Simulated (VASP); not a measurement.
# ZnSe (ZnSe (110), 3 layers) in VASP: a series of runs

ZnSe (ZnSe (110), 3 layers) is run at these levels: PBE; tasks: single point.

All numbers are computed with VASP 6.6.1; they aren't measurements. Logs are shortened: lines on timing, memory, paths and dates and some standing lists are left out, and cuts for length are marked.

## (1) The cell of the first run

The cell holds a slab with vacuum, 6 atoms: a = 4.054 Å, b = 5.733 Å, c = 20.054 Å, α = 90.00°, β = 90.00°, γ = 90.00°.

## (2) Single point, PBE

INCAR

```
SYSTEM = ZnSe
PREC     = Accurate       ! precision mode
ENCUT    = 520            ! plane-wave cutoff, eV
EDIFF    = 1E-6           ! SCF threshold, eV
ISMEAR   = -1             ! smearing method
SIGMA    = 0.02           ! smearing width, eV
LREAL    = .FALSE.        ! projectors in reciprocal space
LASPH    = .TRUE.         ! aspherical terms in the spheres
NELM     = 100            ! most SCF steps
ALGO     = Normal         ! electronic algorithm
ISIF     = 2              ! what is computed and relaxed
LWAVE    = .FALSE.        ! write WAVECAR
LCHARG   = .FALSE.        ! write CHGCAR
LDIPOL   = .TRUE.       
IDIPOL   = 3            
DIPOL    = 0.5 0.5 0.500
GGA      = PE             ! functional
EFIELD   = -0.1         
NBANDS   = 36             ! bands
```

KPOINTS

```
regular mesh
0
G
  6 5 1
  0 0 0
```

POSCAR

```
ZnSe
1.0
    4.0536314815      0.0000000000      0.0000000000
    0.0000000000      5.7327006180      0.0000000000
    0.0000000000      0.0000000000     20.0536000000
Zn Se
3 3
Direct
    0.2500000000      0.0848345194      0.4199805601
    0.7500000000      0.6656807882      0.4999999968
    0.2500000000      0.0848345081      0.5800194450
    0.7500000000      0.8792141387      0.3917871369
    0.2500000000      0.4062219200      0.5000000020
    0.7500000000      0.8792141256      0.6082128592
```

Potentials or basis: VASP PAW PBE potentials, release 64 (Zn, Se).

On the command line:

```console
$ cat potpaw_PBE.64/Zn/POTCAR potpaw_PBE.64/Se/POTCAR > POTCAR
$ mpirun -np 1 vasp_std > vasp.out
```

OUTCAR:

```text
SYSTEM = ZnSe
   PREC = Accurate
   ENCUT = 520
   EDIFF = 1E-6
   ISMEAR = -1
   LREAL = .FALSE.
   LASPH = .TRUE.
   NELM = 100
   ISIF = 2
   GGA = PE

 ion  position               nearest neighbor table
   1  0.250  0.085  0.420-   4 2.41   4 2.41   5 2.44
   2  0.750  0.666  0.500-   4 2.49   6 2.49   5 2.51   5 2.51
   3  0.250  0.085  0.580-   6 2.41   6 2.41   5 2.44
   4  0.750  0.879  0.392-   1 2.41   1 2.41   2 2.49
   5  0.250  0.406  0.500-   1 2.44   3 2.44   2 2.51   2 2.51
   6  0.750  0.879  0.608-   3 2.41   3 2.41   2 2.49

  LATTYP: Found a simple orthorhombic cell.
 ALAT       =     4.0536314815
 B/A-ratio  =     1.4142135624
 C/A-ratio  =     4.9470703224

  Lattice vectors:

 A1 = (   4.0536314815,   0.0000000000,   0.0000000000)
 A2 = (   0.0000000000,   5.7327006180,   0.0000000000)
 A3 = (   0.0000000000,   0.0000000000,  20.0536000000)

Analysis of symmetry for initial positions (statically):
=====================================================================
 Subroutine PRICEL returns:
 Original cell was already a primitive cell.

 Routine SETGRP: Setting up the symmetry group for a
 simple orthorhombic supercell.

 Subroutine GETGRP returns: Found  4 space group operations
 (whereof  2 operations were pure point group operations)
 out of a pool of  8 trial point group operations.

The static configuration has the point symmetry C_1h.
 The point group associated with its full space group is C_2v.

Analysis of symmetry for dynamics (positions and initial velocities):
=====================================================================
 An external electric field (EFIELD) may reduce the allowed symmetry operations
 Subroutine PRICEL returns:
 Original cell was already a primitive cell.

 Routine SETGRP: Setting up the symmetry group for a
 simple orthorhombic supercell.

 Subroutine GETGRP returns: Found  2 space group operations
 (whereof  1 operations were pure point group operations)
 out of a pool of  8 trial point group operations.

The dynamic configuration has the point symmetry C_1 .
 The point group associated with its full space group is C_1h.

 Subroutine INISYM returns: Found  2 space group operations
 (whereof  1 operations are pure point group operations),
 and found     1 'primitive' translations

----------------------------------------------------------------------------------------

                                     Primitive cell

  volume of cell :     466.0107

  direct lattice vectors                    reciprocal lattice vectors
     4.053631482  0.000000000  0.000000000     0.246692381  0.000000000  0.000000000
     0.000000000  5.732700618  0.000000000     0.000000000  0.174437855  0.000000000
     0.000000000  0.000000000 20.053600000     0.000000000  0.000000000  0.049866358

  length of vectors
     4.053631482  5.732700618 20.053600000     0.246692381  0.174437855  0.049866358

  position of ions in fractional coordinates (direct lattice)
     0.250000000  0.084834519  0.419980560
     0.750000000  0.665680788  0.499999997
     0.250000000  0.084834508  0.580019445
     0.750000000  0.879214139  0.391787137
     0.250000000  0.406221920  0.500000002
     0.750000000  0.879214126  0.608212859

  ion indices of the primitive-cell ions
   primitive index   ion index
                 1           1
                 2           2
                 3           3
                 4           4
                 5           5
                 6           6

----------------------------------------------------------------------------------------

 KPOINTS: regular mesh

Automatic generation of k-mesh.
 Grid dimensions read from file:
 generate k-points for:    6    5    1

 Generating k-lattice:

  Cartesian coordinates                     Fractional coordinates (reciprocal lattice)
     0.041115397  0.000000000  0.000000000     0.166666667  0.000000000  0.000000000
     0.000000000  0.034887571  0.000000000     0.000000000  0.200000000  0.000000000
     0.000000000  0.000000000  0.049866358     0.000000000  0.000000000  1.000000000

  Length of vectors
     0.041115397  0.034887571  0.049866358

  Shift w.r.t. Gamma in fractional coordinates (k-lattice)
     0.000000000  0.000000000  0.000000000

 Subroutine IBZKPT returns following result:
 ===========================================

 Found     12 irreducible k-points:

 Following reciprocal coordinates:
            Coordinates               Weight
  0.000000  0.000000  0.000000      1.000000
  0.166667  0.000000  0.000000      2.000000
  0.333333  0.000000  0.000000      2.000000
  0.500000  0.000000  0.000000      1.000000
  0.000000  0.200000  0.000000      2.000000
  0.166667  0.200000  0.000000      4.000000
  0.333333  0.200000  0.000000      4.000000
  0.500000  0.200000  0.000000      2.000000
  0.000000  0.400000  0.000000      2.000000
  0.166667  0.400000  0.000000      4.000000
  0.333333  0.400000  0.000000      4.000000
  0.500000  0.400000  0.000000      2.000000
   k-points           NKPTS =     12   k-points in BZ     NKDIM =     12   number of bands    NBANDS=     36
   number of dos      NEDOS =    301   number of ions     NIONS =      6
   total plane-waves  NPLWV = 216000
   dimension x,y,z NGX =    30 NGY =   48 NGZ =  150
   dimension x,y,z NGXF=    60 NGYF=   96 NGZF=  300
   ions per type =               3   3
   NGX,Y,Z   is equivalent  to a cutoff of  12.30, 13.92, 12.44 a.u.
   NGXF,Y,Z  is equivalent  to a cutoff of  24.61, 27.84, 24.87 a.u.
 SYSTEM =  ZnSe
   PREC   = accura    normal or accurate (medium, high low for compatibility)
   ISTART =      0    job   : 0-new  1-cont  2-samecut
   ICHARG =      2    charge: 1-file 2-atom 10-const
   ISPIN  =      1    spin polarized calculation?
   LNONCOLLINEAR =      F non collinear calculations
   LSORBIT =      F    spin-orbit coupling
   LASPH  =      T    aspherical Exc in radial PAW
   ENCUT  =  520.0 eV  38.22 Ry    6.18 a.u.   7.54 10.66 37.29*2*pi/ulx,y,z
   NELM   =    100;   NELMIN=  2; NELMDL= -5     # of ELM steps
   EDIFF  = 0.1E-05   stopping-criterion for ELM
   LREAL  =      F    real-space projection
   EDIFFG = 0.1E-04   stopping-criterion for IOM
   NSW    =      0    number of steps for IOM
   IBRION =     -1    ionic relax: 0-MD 1-quasi-New 2-CG
   NFREE  =      0    steps in history (QN), initial steepest desc. (CG)
   ISIF   =      2    stress and relaxation
   ISYM   =      2    0-nonsym 1-usesym 2-fastsym
   POTIM  = 0.5000    time-step for ionic-motion
   TEBEG  =    0.0;   TEEND  =   0.0 temperature during run
   PSTRESS=    0.0 pullay stress
   NELECT =      54.0000    total number of electrons
   NUPDOWN=      -1.0000    fix difference up-down
   EMIN   =  10.00;   EMAX   =-10.00  energy-range for DOS
   EFERMI =   0.00;   METHOD = LEGACY
   ISMEAR =    -1;   SIGMA  =   0.02  broadening in eV -4-tet -1-fermi 0-gaus
   EFERMI_NEDOS =   21; number of points for ismear=-14 and -15
   IALGO  =     38    algorithm
   IMIX   =      4    mixing-type and parameters
     AMIX     =   0.40;   BMIX     =  1.00
     AMIX_MAG =   1.60;   BMIX_MAG =  1.00
  volume/ion in A,a.u.               =      77.67       524.13
  Fermi-wavevector in a.u.,A,eV,Ry     =   0.798131  1.508249  8.667087  0.637013
  Thomas-Fermi vector in A             =   1.904982
   LORBIT       =      0    0 simple, 1 ext, 2 COOP (PROOUT), +10 PAW based schemes
   GGA     = PE    functional components
   LHFCALC =     F    Hartree Fock is set to
   AEXX    =    0.0000 exact exchange contribution
   IVDW    =     0    specifies the selected vdW correction
   LEPSILON=     F    determine dielectric tensor
   LRPA    =     F    only Hartree local field effects (RPA)
 non-spin polarized calculation
  energy-cutoff  :      520.00
  volume of cell :      466.01
 maximum number of plane-waves:     12576
   NGX = 15   NGY = 21   NGZ = 75

 number of electron      54.0000058 magnetization

 dipolmoment           0.000000      0.000000     -0.072727 electrons x Angstroem

 Free energy of the ion-electron system (eV)
  ---------------------------------------------------
  ext. energy  EPLUGINS =         0.00000000
  ---------------------------------------------------
  free energy    TOTEN  =       -17.11543105 eV

  energy without entropy =      -17.11543105  energy(sigma->0) =      -17.11543105

 E-fermi :  -3.1601     XC(G=0):  -3.4229

 val. band max:       -3.6056702561   @ k =   0.0000   0.0000   0.0000
 cond. band min:      -1.6952418816   @ k =   0.0000   0.0000   0.0000
 fundamental gap:      1.9104283745
 Fermi energy:        -3.1601091311

 k-point     1 :       0.0000    0.0000    0.0000
  band No.  band energies     occupation
      1     -16.2782      2.00000
      2     -15.5297      2.00000
      3     -15.4152      2.00000
      4     -10.1034      2.00000
      5     -10.0328      2.00000
      6      -9.9589      2.00000
[... 28 lines left out ...]
     35       2.3470      0.00000
     36       2.6295      0.00000

 k-point     2 :       0.1667    0.0000    0.0000
  band No.  band energies     occupation
      1     -16.1847      2.00000
      2     -15.4613      2.00000
      3     -15.3835      2.00000
      4     -10.0732      2.00000
      5     -10.0310      2.00000
      6      -9.9900      2.00000
[... 28 lines left out ...]
     35       2.4558      0.00000
     36       2.5871      0.00000

 k-point     3 :       0.3333    0.0000    0.0000
  band No.  band energies     occupation
      1     -15.9705      2.00000
      2     -15.3608      2.00000
      3     -15.2903      2.00000
      4     -10.0293      2.00000
      5     -10.0146      2.00000
      6      -9.9813      2.00000
[... 28 lines left out ...]
     35       2.8523      0.00000
     36       3.0637      0.00000
[... 274 lines left out ...]
 k-point    11 :       0.3333    0.4000    0.0000
  band No.  band energies     occupation
      1     -15.8960      2.00000
      2     -15.4213      2.00000
      3     -15.2897      2.00000
      4     -10.0091      2.00000
      5      -9.9914      2.00000
      6      -9.9567      2.00000
[... 28 lines left out ...]
     35       3.1216      0.00000
     36       3.3971      0.00000

 k-point    12 :       0.5000    0.4000    0.0000
  band No.  band energies     occupation
      1     -15.8244      2.00000
      2     -15.3433      2.00000
      3     -15.2105      2.00000
      4      -9.9971      2.00000
      5      -9.9776      2.00000
      6      -9.9387      2.00000
[... 28 lines left out ...]
     35       3.2141      0.00000
     36       3.7629      0.00000

------------------------ aborting loop because EDIFF is reached ----------------------------------------

 vacuum level on the upper side and lower side of the slab       (xc-potential included)         0.556        -0.841

  FORCE on cell =-STRESS in cart. coord.  units (eV):
  Direction    XX          YY          ZZ          XY          YZ          ZX
  --------------------------------------------------------------------------------------
  -------------------------------------------------------------------------------------
  Total       -1.1230130     -0.4311333      0.1225230      0.0000000     -0.0522180      0.0000000
  in kB       -3.8609972     -1.4822666      0.4212427      0.0000000     -0.1795292      0.0000000
  external PRESSURE =      -1.6406737 kB  Pullay stress =       0.0000000 kB

 VOLUME and BASIS-vectors are now :
 -----------------------------------------------------------------------------
  energy-cutoff  :      520.00
  volume of cell :      466.01
      direct lattice vectors                 reciprocal lattice vectors
     4.053631482  0.000000000  0.000000000     0.246692381  0.000000000  0.000000000
     0.000000000  5.732700618  0.000000000     0.000000000  0.174437855  0.000000000
     0.000000000  0.000000000 20.053600000     0.000000000  0.000000000  0.049866358

 POSITION                                       TOTAL-FORCE (eV/Angst)
 -----------------------------------------------------------------------------------
      1.01341      0.48633      8.42212         0.000000      0.017067      0.014032
      3.04022      3.81615     10.02680         0.000000      0.001040      0.032901
      1.01341      0.48633     11.63148         0.000000     -0.008389      0.024663
      3.04022      5.04027      7.85674         0.000000     -0.010117     -0.052101
      1.01341      2.32875     10.02680         0.000000      0.015755     -0.020488
      3.04022      5.04027     12.19686         0.000000     -0.015356      0.000994
 -----------------------------------------------------------------------------------
    total drift:                                0.000000     -0.000307      0.000067

  FREE ENERGIE OF THE ION-ELECTRON SYSTEM (eV)
  ---------------------------------------------------
  free  energy   TOTEN  =       -17.1154310543 eV

  energy  without entropy=      -17.1154310543  energy(sigma->0) =      -17.11543105

 vacuum level on the upper side and lower side of the slab         2.671         1.284
```

Run time: 5.4 min. Hardware: 1 thread of AMD EPYC 7R13 (Zen 3), shared host; peak memory 0.51 GiB.

Results:

| Property | Result |
| --- | --- |
| Free energy | -17.1154 eV |
| Largest force | 0.053 eV/Å |
| Band gap on the k mesh | 1.91 eV, direct |

Forces on the atoms (eV/Å):
```
Zn   0.000  0.017  0.014
Zn   0.000  0.001  0.033
Zn   0.000 -0.008  0.025
Se   0.000 -0.010 -0.052
Se   0.000  0.016 -0.020
Se   0.000 -0.015  0.001
```

## (3) Single point, PBE

INCAR

```
SYSTEM = ZnSe
PREC = Accurate ; ENCUT = 520
EDIFF = 1E-6 ; ISMEAR = -1
SIGMA = 0.02 ; LREAL = .FALSE.
LASPH = .TRUE. ; NELM = 100
ALGO = Normal ; ISIF = 2
LWAVE = .FALSE. ; LCHARG = .FALSE.
GGA = PE ; NBANDS = 36
```

KPOINTS

```
Automatic mesh
0
G
  6 5 1
  0 0 0
```

POSCAR is that of step 2.

Potentials or basis: VASP PAW PBE potentials, release 64 (Zn, Se).

On the command line:

```console
$ cat potpaw_PBE.64/Zn/POTCAR potpaw_PBE.64/Se/POTCAR > POTCAR
$ mpirun -np 1 vasp_std > vasp.out
```

It took 4.6 min on 1 thread of AMD EPYC 7R13 (Zen 3), shared host; peak memory 0.52 GiB.

The run converged. Its results:

```
Free energy            : -17.1118 eV
Largest force          : 0.029 eV/Å
Band gap on the k mesh : 1.91 eV, direct
```

Forces in eV/Å, atoms in the order of the input:
```
Zn   0.000  0.004 -0.005
Zn   0.000  0.001  0.000
Zn   0.000  0.004  0.005
Se   0.000 -0.013 -0.026
Se   0.000  0.016  0.000
Se   0.000 -0.013  0.026
```

Levels at points of the mesh, in eV from the valence-band top:
| k point | band 24 | band 25 | band 26 | band 27 | band 28 | band 29 | band 30 | band 31 |
| --- | --- | --- | --- | --- | --- | --- | --- | --- |
| (0.00, 0.00, 0.00) | -0.68 | -0.61 | -0.54 | 0.00 | 1.91 | 3.24 | 3.37 | 4.00 |
| (0.50, 0.00, 0.00) | -1.45 | -1.29 | -1.29 | -0.66 | 2.19 | 3.57 | 4.07 | 4.18 |
